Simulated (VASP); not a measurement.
Crystal: TiH5.

```xyz
6
Lattice="3.9917 0.0000 0.0000 -1.9958 3.4569 0.0000 0.0000 0.0000 4.6011" Properties=species:S:1:pos:R:3 pbc="T T T"
Ti    1.9958    1.1523    2.3005
H    -0.5143    2.6015    2.3005
H     0.0000    1.7108    2.3005
H     0.5143    2.6015    2.3005
H     1.9958    1.1523    0.5131
H     1.9958    1.1523    4.0880
```

The cell was generated, and may not be a known phase.

| Quantity | Value |
| --- | --- |
| Program | VASP 6.6.1 |
| Task | relaxation of cell and atoms |
| Functional | PBE |
| Potentials or basis | VASP PAW PBE potentials, release 64 (Ti_sv, H) |
| Cutoff | 500 eV |
| k mesh | 5 × 5 × 4 |
| Occupations | gaussian, width 0.2 eV |
| Spin | no spin polarisation |

At the start: pressure 1.9 GPa; volume 10.58 Å³/atom.

Q: Where does the relaxation end?

A: Over 12 steps the energy falls by 393.5 meV/atom and the volume is 10.12 Å³/atom (-4.3 %); space group P-6m2 (No. 187, to 0.1 Å) before, P6/mmm (No. 191, to 0.1 Å).

Step by step:
| step | energy change (eV) | largest force (eV/Å) | pressure (GPa) | volume (Å³) |
| --- | --- | --- | --- | --- |
| 1 | 0.0000 | 3.1670 | 1.88 | 63.49 |
| 2 | -1.1960 | 1.6160 | -2.15 | 64.62 |
| 3 | -1.9176 | 0.8137 | -3.59 | 65.88 |
| 4 | -1.5615 | 7.8584 | -0.17 | 68.35 |
| 5 | -2.0977 | 1.2102 | -3.27 | 66.65 |
| 6 | -2.1102 | 1.7801 | -3.03 | 66.91 |
| 7 | -2.2334 | 1.0948 | -3.32 | 64.44 |
| 8 | -2.2725 | 0.5896 | -3.53 | 65.44 |
| 9 | -2.3519 | 0.3385 | -1.19 | 61.94 |
| 10 | -2.3588 | 0.2233 | -0.18 | 60.69 |
| 11 | -2.3596 | 0.2425 | -0.02 | 60.79 |
| 12 | -2.3613 | 0.0188 | -0.09 | 60.75 |

Final structure:
```cif
data_structure
_symmetry_space_group_name_H-M 'P 1'
_symmetry_Int_Tables_number 1
_cell_length_a 3.7511
_cell_length_b 3.7511
_cell_length_c 4.9850
_cell_angle_alpha 90.000
_cell_angle_beta 90.000
_cell_angle_gamma 120.000
_cell_volume 60.75
loop_
_atom_site_label
_atom_site_type_symbol
_atom_site_fract_x
_atom_site_fract_y
_atom_site_fract_z
_atom_site_occupancy
Ti1 Ti 0.66667 0.33333 0.50000 1
H1 H 0.16695 0.83305 0.50000 1
H2 H 0.16695 0.33391 0.50000 1
H3 H 0.66609 0.83305 0.50000 1
H4 H 0.66667 0.33333 0.08304 1
H5 H 0.66667 0.33333 0.91696 1
```

Caveat: the k points lie up to 0.39 Å⁻¹ apart in the final cell, too coarse for converged energies and pressures of a metal; an odd number of electrons without spin polarisation forces a metal; a magnetic or distorted state may lie lower.

The PBE cell relaxation behind this (6 atoms in its input) took 2.6 min on one MPI rank of Intel Xeon (Emerald Rapids). Launch command: `mpirun -np 1 vasp_std > vasp.out`. The host was shared, so the time is rough.
